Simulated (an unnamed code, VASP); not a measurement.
**InSe2 in VASP and in the unnamed code**

```
In Se
1.0
     3.53727    0.00000    0.00000
     0.00000    3.53727    0.00000
     0.00000    0.00000   10.62348
In Se
2 4
Direct
  0.00000 0.50000 0.70359
  0.50000 0.00000 0.29641
  0.00000 0.50000 0.36578
  0.50000 0.00000 0.63422
  0.00000 0.00000 0.00000
  0.50000 0.50000 0.00000
```

Alike in both runs: task single point; functional PBE; k mesh 12 × 12 × 6; occupations gaussian, width 0.15 eV; no spin polarisation.

|  | VASP | unnamed code |
| --- | --- | --- |
| version | VASP 6.6.1 | unnamed code |
| potentials or method | VASP PAW PBE potentials, release 64 (In_d, Se) | scalar-relativistic, plane waves, PAW |
| plane-wave cutoff (eV) | 500 | 420 |
| valence electrons in the cell | 50 | 90 |

```tsv
	VASP	unnamed code	unnamed code less VASP
gap on the k mesh at the Fermi level (eV)	none	none	-
pressure (GPa)	17.9	17.7	-0.12
traceless stress, the component that is largest in VASP (GPa)	-17.81	-17.72	+0.093
rms of the force components (eV/Å)	0.432	0.430	-0.0022
```

Atom by atom the forces differ by 0.003 eV/Å (rms over components). A gap of «none» marks a metal or a gap that the smearing closes. VASP's potentials hold 50 valence electrons a cell and the unnamed code's 90, so a difference there can come from the potentials and not from the codes.

Cost of the runs:

- unnamed code: 7.4 s of wall time on 4 threads of an Intel Xeon 6975P-C (Granite Rapids), started by `dft run input.yaml --threads 4 --pin off --max-ram 8192MiB --backend cpu --events-out ev --progress --plain --runs-dir out`.

Each run was timed once on a shared host, so it is rough. A run may also have computed things that aren't shown. The unnamed code was a development build. These times show the scale of the cost.
